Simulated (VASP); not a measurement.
Here is a VASP 6.6.1 calculation.

Contents of INCAR:

```
ALGO = Normal ; EDIFF = 1E-6
ENCUT = 500 ; GGA_COMPAT = F
ISIF = 2 ; ISMEAR = 0
LASPH = T ; LCHARG = T
LELF = T ; LREAL = F
LVHAR = T ; LWAVE = F
NBANDS = 18 ; NELM = 120
PREC = Accurate ; SIGMA = 0.05
```

File KPOINTS:

```
k-points
0
Gamma
  6 6 3
```

The input POSCAR:

```
Y
1.0
    3.5195608952      0.0000000000      0.0000000000
   -1.7597804476      3.0480291454      0.0000000000
    0.0000000000      0.0000000000      5.5297460290
Y
2
Direct
    0.3333333333      0.6666666667      0.2500000000
    0.6666666667      0.3333333333      0.7500000000
```

Potentials or basis: VASP PAW LDA potentials, release 64 (Y_sv).

Launch:

```console
$ cat potpaw_LDA.64/Y_sv/POTCAR > POTCAR
$ mpirun -np 1 vasp_std > vasp.out
```

Question: Estimate the band gap on the k mesh.

Answer: Zero (bands 11 and 12 overlap by 1.70 eV).

Question: Estimate the pressure.

Answer: -0.2 GPa.

Stress tensor (GPa, compression positive):
```
 0.01  0.00  0.00
 0.00  0.01  0.00
 0.00  0.00 -0.61
```

Caveat: the k points lie up to 0.38 Å⁻¹ apart, too coarse for converged energies and pressures of a metal.

Run time: the LDA single point behind this (2 atoms in its input) needed 22 s of wall time on one MPI rank of Intel Xeon 8481C. The host was shared, so the time is rough.
